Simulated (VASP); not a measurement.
Write the native input for VASP 6.6.1 that does the following.

| Quantity | Value |
| --- | --- |
| Task | single point |
| Functional | LDA |
| Potentials or basis | VASP PAW LDA potentials, release 64 (Co_sv) |
| Cutoff | 690 eV |
| k mesh | 16 × 16 × 16 |
| Occupations | fermi-dirac, width 0.1 eV |
| Spin | no spin polarisation |
| Dipole correction | no |
| Further INCAR settings | ALGO = Normal; EDIFF = 1e-06; NBANDS = 14 |

The structure of Co lies in POSCAR:

```
Co
1.0
    2.1637880210      0.0000000000      0.0000000000
    0.0000000000      2.1637880210      0.0000000000
    0.0000000000      0.0000000000      2.1637880210
Co
1
Direct
    0.0000000000      0.0000000000      0.0000000000
```

This isn't the form of Co at room conditions, which is hcp.

These files were run (other wordings do the same):

INCAR

```
SYSTEM = Co
PREC = Accurate
ENCUT = 690
EDIFF = 1E-6
ISMEAR = -1
SIGMA = 0.1
LREAL = .FALSE.
LASPH = .TRUE.
NELM = 120
ALGO = Normal
ISIF = 2
LWAVE = .FALSE.
LCHARG = .TRUE.
GGA = CA
LELF = .TRUE.
LVHAR = .TRUE.
NBANDS = 14
GGA_COMPAT = .FALSE.
```

KPOINTS

```
regular mesh
0
G
  16 16 16
  0 0 0
```

Potentials or basis: VASP PAW LDA potentials, release 64 (Co_sv).

Command:

```sh
$ cat potpaw_LDA.64/Co_sv/POTCAR > POTCAR
$ mpirun -np 1 vasp_std > vasp.out
```

Results of the run:

```yaml
Pressure: 22.2 GPa
Band_gap_on_the_k_mesh: zero (an odd number of electrons rules out a gap without spin polarisation)
```

Caveat: the cell stands under pressure; the run has no spin polarisation.

It took 31 s on 1 thread of Intel(R) Xeon(R) Platinum 8375C CPU @ 2.90GHz (Ice Lake), with other jobs on the host, peak memory 0.14 GiB.
